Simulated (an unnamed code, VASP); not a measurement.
## KCl in VASP and in the unnamed code

File POSCAR:

```
KCl
1.0
   -0.1457939927      3.1044067482      3.1044067482
    3.1044067482     -0.1457939927      3.1044067482
    3.1044067482      3.1044067482     -0.1457939927
K Cl
1 1
Direct
    0.0000000000      0.0000000000      0.0000000000
    0.5000000000      0.5000000000      0.5000000000
```

File INCAR.step1:

```
SYSTEM = KCl
PREC     = Accurate       ! precision mode
ENCUT    = 520            ! plane-wave cutoff, eV
EDIFF    = 1E-5           ! SCF threshold, eV
ISMEAR   = 0              ! smearing method
SIGMA    = 0.01           ! smearing width, eV
LREAL    = .FALSE.        ! projectors in reciprocal space
LASPH    = .TRUE.         ! aspherical terms in the spheres
NELM     = 80             ! most SCF steps
ALGO     = Normal         ! electronic algorithm
ISIF     = 2              ! what is computed and relaxed
LWAVE    = .TRUE.         ! write WAVECAR
LCHARG   = .FALSE.        ! write CHGCAR
GGA      = PE             ! functional
NBANDS   = 15             ! bands
KPAR     = 2
```

Contents of INCAR.step2:

```
SYSTEM = KCl
PREC     = Accurate       ! precision mode
ENCUT    = 520            ! plane-wave cutoff, eV
EDIFF    = 1E-6           ! SCF threshold, eV
ISMEAR   = 0              ! smearing method
SIGMA    = 0.01           ! smearing width, eV
LREAL    = .FALSE.        ! projectors in reciprocal space
LASPH    = .TRUE.         ! aspherical terms in the spheres
NELM     = 80             ! most SCF steps
ALGO     = Normal         ! electronic algorithm
ISIF     = 2              ! what is computed and relaxed
LWAVE    = .FALSE.        ! write WAVECAR
LCHARG   = .FALSE.        ! write CHGCAR
GGA      = PE             ! functional
LHFCALC  = .TRUE.         ! exact exchange
HFSCREEN = 0.2079         ! screening, 1/A
PRECFOCK = Normal       
ISTART   = 1            
NBANDS   = 15             ! bands
KPAR     = 2
```

The input KPOINTS:

```
regular mesh
0
G
  6 6 6
  0 0 0
```

Input for the unnamed code:

```yaml
crystal:
  lattice:
    - [-0.1457939927, 3.1044067482, 3.1044067482]
    - [3.1044067482, -0.1457939927, 3.1044067482]
    - [3.1044067482, 3.1044067482, -0.1457939927]
  atoms:
    - { symbol: K, position: [0.0, 0.0, 0.0] }
    - { symbol: Cl, position: [0.5, 0.5, 0.5] }
kpoints:
  mp_grid: { grid: [6, 6, 6] }
  band_path:
    path:
      - [0.0, 0.0, 0.0]
      - [0.5, 0.0, 0.5]
      - [0.625, 0.25, 0.625]
      - [0.375, 0.375, 0.75]
      - [0.5, 0.5, 0.5]
      - [0.5, 0.25, 0.75]
    npoints: 1
hamiltonian:
  xc: hse06
scf:
  occupations: { method: fixed }
  n_extra_bands: 4
output:
  forces: true
  stress: true
  eigenvalues: true
```

Change from the starting cell: epitaxial_111 strain +3.4%.

Alike in both runs: task single point; functional HSE06; k mesh 6 × 6 × 6; no spin polarisation.

|  | VASP | unnamed code |
| --- | --- | --- |
| version | VASP 6.6.1 | unnamed code |
| potentials or method | VASP PAW PBE potentials, release 64 (K_sv, Cl) | plane waves, PAW |
| plane-wave cutoff (eV) | 520 | 420 |
| occupations | gaussian, width 0.01 eV | fixed |
| valence electrons in the cell | 16 | 16 |

VASP gave:

* gap on the k mesh at the Fermi level (eV): 6.29
* pressure (GPa): -0.1
* traceless stress, the component that is largest in VASP (GPa): 0.27

**Question.** Estimate the unnamed code's values.

**Answer.** gap on the k mesh at the Fermi level (eV): 6.30; pressure (GPa): -0.1; traceless stress, the component that is largest in VASP (GPa): 0.28.

The unnamed code's warnings: stress exchange threshold loose, stress scf threshold loose.
